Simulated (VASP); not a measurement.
# Be3TeSe2 (Cmmm) in VASP: single point with PBE

Aim: the single point of Be3TeSe2 with PBE.

Program: VASP 6.6.1. These are calculated values, not measurements. Logs are shortened: lines on timing, memory, paths and dates and some standing lists are left out, and cuts for length are marked.

### 1 The cell of the first run

The structure is orthorhombic, space group Cmmm (No. 65). Conventional cell: a = 7.124 Å, b = 7.321 Å, c = 3.854 Å, α = 90.00°, β = 90.00°, γ = 90.00°. Within 3.0 Å of Be (site symmetry m2m) lie 3 Be at 2.25 to 2.34 Å and 1 Te at 2.49 Å and 4 Se at 2.71 Å. Be (site symmetry mmm) has 4 Be at 2.25 Å and 4 Se at 2.55 Å within 3.0 Å. Within 3.3 Å of Te (site symmetry mmm) lie 2 Be at 2.49 Å and 8 Se at 3.20 Å. Within 3.4 Å of Se (site symmetry 2/m) lie 6 Be at 2.55 to 2.71 Å and 4 Te at 3.20 Å.

### 2 Single point, PBE

INCAR

```
SYSTEM = Be3TeSe2
PREC = Accurate
ENCUT = 600
EDIFF = 1E-6
ISMEAR = 0
SIGMA = 0.15
LREAL = .FALSE.
LASPH = .TRUE.
NELM = 120
ALGO = Normal
ISIF = 2
LWAVE = .FALSE.
LCHARG = .TRUE.
GGA = PE
LELF = .TRUE.
LVHAR = .TRUE.
NBANDS = 21
GGA_COMPAT = .FALSE.
```

KPOINTS

```
Automatic mesh
0
G
  3 3 3
  0 0 0
```

POSCAR

```
Be3TeSe2
1.0
    3.5618929085     -3.6604172585      0.0000000000
    3.5618929085      3.6604172585      0.0000000000
    0.0000000000      0.0000000000      3.8543454026
Be Te Se
3 1 2
Direct
    0.1595104236      0.8404895764      0.0000000000
    0.8404895764      0.1595104236      0.0000000000
    0.0000000000      0.0000000000      0.5000000000
    0.5000000000      0.5000000000      0.0000000000
    0.0000000000      0.5000000000      0.5000000000
    0.5000000000      0.0000000000      0.5000000000
```

Potentials or basis: VASP PAW PBE potentials, release 64 (Be, Te, Se).

Run with:

```
> cat potpaw_PBE.64/Be/POTCAR potpaw_PBE.64/Te/POTCAR potpaw_PBE.64/Se/POTCAR > POTCAR
> mpirun -np 1 vasp_std > vasp.out
```

OUTCAR:

```text
SYSTEM = Be3TeSe2
   PREC = Accurate
   ENCUT = 600
   EDIFF = 1E-6
   ISMEAR = 0
   LREAL = .FALSE.
   LASPH = .TRUE.
   NELM = 120
   ISIF = 2
   GGA = PE

 ion  position               nearest neighbor table
   1  0.160  0.840  0.000-   3 2.25   3 2.25   2 2.34   4 2.49
   2  0.840  0.160  0.000-   3 2.25   3 2.25   1 2.34   4 2.49
   3  0.000  0.000  0.500-   1 2.25   2 2.25   1 2.25   2 2.25   5 2.55   6 2.55   5 2.55   6 2.55

   4  0.500  0.500  0.000-   1 2.49   2 2.49   5 3.20   6 3.20   5 3.20   6 3.20   6 3.20   6 3.20
                             5 3.20   5 3.20
   5  0.000  0.500  0.500-   3 2.55   3 2.55   4 3.20   4 3.20   4 3.20   4 3.20
   6  0.500  0.000  0.500-   3 2.55   3 2.55   4 3.20   4 3.20   4 3.20   4 3.20

  LATTYP: Found a base centered orthorhombic cell.
 ALAT       =     7.1237858170
 B/A-ratio  =     1.0276606716
 C/A-ratio  =     0.5410529600

  Lattice vectors:

 A1 = (   3.5618929085,  -3.6604172585,   0.0000000000)
 A2 = (   3.5618929085,   3.6604172585,   0.0000000000)
 A3 = (   0.0000000000,   0.0000000000,   3.8543454026)

Analysis of symmetry for initial positions (statically):
=====================================================================
 Subroutine PRICEL returns:
 Original cell was already a primitive cell.

 Routine SETGRP: Setting up the symmetry group for a
 base centered orthorhombic supercell.

 Subroutine GETGRP returns: Found  8 space group operations
 (whereof  8 operations were pure point group operations)
 out of a pool of  8 trial point group operations.

The static configuration has the point symmetry D_2h.

Analysis of symmetry for dynamics (positions and initial velocities):
=====================================================================
 Subroutine PRICEL returns:
 Original cell was already a primitive cell.

 Routine SETGRP: Setting up the symmetry group for a
 base centered orthorhombic supercell.

 Subroutine GETGRP returns: Found  8 space group operations
 (whereof  8 operations were pure point group operations)
 out of a pool of  8 trial point group operations.

The dynamic configuration has the point symmetry D_2h.

 Subroutine INISYM returns: Found  8 space group operations
 (whereof  8 operations are pure point group operations),
 and found     1 'primitive' translations

----------------------------------------------------------------------------------------

                                     Primitive cell

  volume of cell :     100.5060

  direct lattice vectors                    reciprocal lattice vectors
     3.561892908 -3.660417258  0.000000000     0.140374799 -0.136596449  0.000000000
     3.561892908  3.660417258  0.000000000     0.140374799  0.136596449  0.000000000
     0.000000000  0.000000000  3.854345403     0.000000000  0.000000000  0.259447428

  length of vectors
     5.107419661  5.107419661  3.854345403     0.195866470  0.195866470  0.259447428

  position of ions in fractional coordinates (direct lattice)
     0.159510424  0.840489576  0.000000000
     0.840489576  0.159510424  0.000000000
     0.000000000  0.000000000  0.500000000
     0.500000000  0.500000000  0.000000000
     0.000000000  0.500000000  0.500000000
     0.500000000  0.000000000  0.500000000

  ion indices of the primitive-cell ions
   primitive index   ion index
                 1           1
                 2           2
                 3           3
                 4           4
                 5           5
                 6           6

----------------------------------------------------------------------------------------

 KPOINTS: Automatic mesh

Automatic generation of k-mesh.
 Grid dimensions read from file:
 generate k-points for:    3    3    3

 Generating k-lattice:

  Cartesian coordinates                     Fractional coordinates (reciprocal lattice)
     0.046791600 -0.045532150  0.000000000     0.333333333  0.000000000  0.000000000
     0.046791600  0.045532150  0.000000000     0.000000000  0.333333333  0.000000000
     0.000000000  0.000000000  0.086482476     0.000000000  0.000000000  0.333333333

  Length of vectors
     0.065288823  0.065288823  0.086482476

  Shift w.r.t. Gamma in fractional coordinates (k-lattice)
     0.000000000  0.000000000  0.000000000

 Subroutine IBZKPT returns following result:
 ===========================================

 Found      8 irreducible k-points:

 Following reciprocal coordinates:
            Coordinates               Weight
  0.000000  0.000000  0.000000      1.000000
  0.333333  0.000000  0.000000      4.000000
  0.333333  0.333333  0.000000      2.000000
 -0.333333  0.333333  0.000000      2.000000
  0.000000  0.000000  0.333333      2.000000
  0.333333  0.000000  0.333333      8.000000
  0.333333  0.333333  0.333333      4.000000
 -0.333333  0.333333  0.333333      4.000000
   k-points           NKPTS =      8   k-points in BZ     NKDIM =      8   number of bands    NBANDS=     21
   number of dos      NEDOS =    301   number of ions     NIONS =      6
   total plane-waves  NPLWV =  56448
   dimension x,y,z NGX =    42 NGY =   42 NGZ =   32
   dimension x,y,z NGXF=    84 NGYF=   84 NGZF=   64
   ions per type =               3   1   2
   NGX,Y,Z   is equivalent  to a cutoff of  13.67, 13.67, 13.80 a.u.
   NGXF,Y,Z  is equivalent  to a cutoff of  27.34, 27.34, 27.60 a.u.
 SYSTEM =  Be3TeSe2
   PREC   = accura    normal or accurate (medium, high low for compatibility)
   ISTART =      0    job   : 0-new  1-cont  2-samecut
   ICHARG =      2    charge: 1-file 2-atom 10-const
   ISPIN  =      1    spin polarized calculation?
   LNONCOLLINEAR =      F non collinear calculations
   LSORBIT =      F    spin-orbit coupling
   LASPH  =      T    aspherical Exc in radial PAW
   ENCUT  =  600.0 eV  44.10 Ry    6.64 a.u.  10.20 10.20  7.70*2*pi/ulx,y,z
   NELM   =    120;   NELMIN=  2; NELMDL= -5     # of ELM steps
   EDIFF  = 0.1E-05   stopping-criterion for ELM
   LREAL  =      F    real-space projection
   EDIFFG = 0.1E-04   stopping-criterion for IOM
   NSW    =      0    number of steps for IOM
   IBRION =     -1    ionic relax: 0-MD 1-quasi-New 2-CG
   NFREE  =      0    steps in history (QN), initial steepest desc. (CG)
   ISIF   =      2    stress and relaxation
   ISYM   =      2    0-nonsym 1-usesym 2-fastsym
   POTIM  = 0.5000    time-step for ionic-motion
   TEBEG  =    0.0;   TEEND  =   0.0 temperature during run
   PSTRESS=    0.0 pullay stress
   NELECT =      24.0000    total number of electrons
   NUPDOWN=      -1.0000    fix difference up-down
   EMIN   =  10.00;   EMAX   =-10.00  energy-range for DOS
   EFERMI =   0.00;   METHOD = LEGACY
   ISMEAR =     0;   SIGMA  =   0.15  broadening in eV -4-tet -1-fermi 0-gaus
   EFERMI_NEDOS =   21; number of points for ismear=-14 and -15
   IALGO  =     38    algorithm
   IMIX   =      4    mixing-type and parameters
     AMIX     =   0.40;   BMIX     =  1.00
     AMIX_MAG =   1.60;   BMIX_MAG =  1.00
  volume/ion in A,a.u.               =      16.75       113.04
  Fermi-wavevector in a.u.,A,eV,Ry     =   1.015659  1.919317 14.035267  1.031563
  Thomas-Fermi vector in A             =   2.148958
   LORBIT       =      0    0 simple, 1 ext, 2 COOP (PROOUT), +10 PAW based schemes
   GGA     = PE    functional components
   LHFCALC =     F    Hartree Fock is set to
   AEXX    =    0.0000 exact exchange contribution
   IVDW    =     0    specifies the selected vdW correction
   LEPSILON=     F    determine dielectric tensor
   LRPA    =     F    only Hartree local field effects (RPA)
 non-spin polarized calculation
 Gauss-broadening in eV      SIGMA  =   0.15
  energy-cutoff  :      600.00
  volume of cell :      100.51
 maximum number of plane-waves:      3372
 NGX is ok and might be reduce to    42
   NGX = 21   NGY = 21   NGZ = 15

 number of electron      24.0000002 magnetization

 Free energy of the ion-electron system (eV)
  ---------------------------------------------------
  ext. energy  EPLUGINS =         0.00000000
  ---------------------------------------------------
  free energy    TOTEN  =       -19.38250614 eV

  energy without entropy =      -19.35489469  energy(sigma->0) =      -19.36870041

 E-fermi :   6.1628     XC(G=0): -10.0965

 val. band max:        6.1217273488   @ k =   0.0000   0.0000   0.3333
 cond. band min:       6.3639843869   @ k =   0.3333   0.0000   0.3333
 fundamental gap:      0.2422570380
 Fermi energy:         6.1627649775

 k-point     1 :       0.0000    0.0000    0.0000
  band No.  band energies     occupation
      1      -8.7631      2.00000
      2      -6.7760      2.00000
      3      -4.2851      2.00000
      4      -1.0278      2.00000
      5       0.3641      2.00000
      6       1.8640      2.00000
[... 13 lines left out ...]
     20      11.7341      0.00000
     21      12.5684      0.00000

 k-point     2 :       0.3333    0.0000    0.0000
  band No.  band energies     occupation
      1      -8.3600      2.00000
      2      -7.2754      2.00000
      3      -4.7120      2.00000
      4      -0.3567      2.00000
      5       0.2877      2.00000
      6       1.5417      2.00000
[... 13 lines left out ...]
     20      11.7594      0.00000
     21      12.8993      0.00000

 k-point     3 :       0.3333    0.3333    0.0000
  band No.  band energies     occupation
      1      -7.9248      2.00000
      2      -7.4704      2.00000
      3      -5.4244      2.00000
      4      -1.2912      2.00000
      5       1.4561      2.00000
      6       2.6522      2.00000
[... 13 lines left out ...]
     20      11.6258      0.00000
     21      13.2256      0.00000
[... 73 lines left out ...]
 k-point     7 :       0.3333    0.3333    0.3333
  band No.  band energies     occupation
      1      -7.3906      2.00000
      2      -7.1193      2.00000
      3      -5.2729      2.00000
      4      -0.6612      2.00000
      5      -0.0306      2.00000
      6       0.1101      2.00000
[... 13 lines left out ...]
     20      12.7521      0.00000
     21      13.3771      0.00000

 k-point     8 :      -0.3333    0.3333    0.3333
  band No.  band energies     occupation
      1      -7.5432      2.00000
      2      -6.9115      2.00000
      3      -5.3041      2.00000
      4      -1.0477      2.00000
      5      -0.1174      2.00000
      6       0.8550      2.00000
[... 13 lines left out ...]
     20      12.6047      0.00000
     21      13.2755      0.00000

------------------------ aborting loop because EDIFF is reached ----------------------------------------

  FORCE on cell =-STRESS in cart. coord.  units (eV):
  Direction    XX          YY          ZZ          XY          YZ          ZX
  --------------------------------------------------------------------------------------
  -------------------------------------------------------------------------------------
  Total        0.0018427      0.3797673      0.1766446      0.0000000      0.0000000      0.0000000
  in kB        0.0293750      6.0539108      2.8159114      0.0000000      0.0000000      0.0000000
  external PRESSURE =       2.9663990 kB  Pullay stress =       0.0000000 kB

 VOLUME and BASIS-vectors are now :
 -----------------------------------------------------------------------------
  energy-cutoff  :      600.00
  volume of cell :      100.51
      direct lattice vectors                 reciprocal lattice vectors
     3.561892908 -3.660417258  0.000000000     0.140374799 -0.136596449  0.000000000
     3.561892908  3.660417258  0.000000000     0.140374799  0.136596449  0.000000000
     0.000000000  0.000000000  3.854345403     0.000000000  0.000000000  0.259447428

 POSITION                                       TOTAL-FORCE (eV/Angst)
 -----------------------------------------------------------------------------------
      3.56189      2.49267      0.00000        -0.000000      0.026562     -0.000000
      3.56189     -2.49267      0.00000        -0.000000     -0.026562      0.000000
      0.00000      0.00000      1.92717        -0.000000      0.000000     -0.000000
      3.56189      0.00000      0.00000         0.000000      0.000000     -0.000000
      1.78095      1.83021      1.92717        -0.000000      0.000000     -0.000000
      1.78095     -1.83021      1.92717        -0.000000     -0.000000     -0.000000
 -----------------------------------------------------------------------------------
    total drift:                               -0.000000     -0.000000      0.000000

  FREE ENERGIE OF THE ION-ELECTRON SYSTEM (eV)
  ---------------------------------------------------
  free  energy   TOTEN  =       -19.3825061385 eV

  energy  without entropy=      -19.3548946872  energy(sigma->0) =      -19.36870041
```

It took 18 s on 1 thread of Intel Xeon Platinum 8488C (Sapphire Rapids), shared host; peak memory 0.23 GiB.

Results:

| Item | Value |
| --- | --- |
| Free energy | -19.3825 eV |
| Pressure | 0.3 GPa |
| Largest force | 0.027 eV/Å |
| Band gap on the k mesh | zero (band 12 reaches 6.92 eV, above the bottom of band 13 at 5.25 eV) |

Forces in eV/Å, atoms in the order of the input:
```
Be   0.000  0.027  0.000
Be   0.000 -0.027  0.000
Be   0.000  0.000  0.000
Te   0.000  0.000  0.000
Se   0.000  0.000  0.000
Se   0.000  0.000  0.000
```

Levels at points of the mesh, in eV from the Fermi level:
```
           k point  band 8  band 9  band 10  band 11  band 12  band 13  band 14  band 15  band 16  band 17
(0.00, 0.00, 0.00)   -3.54   -3.31    -1.46     0.46     0.75     1.02     1.75     2.54     2.70     2.81
```

Caveat: the k points lie up to 0.54 Å⁻¹ apart; spin-orbit coupling is left out, which moves the levels of the heavy elements.
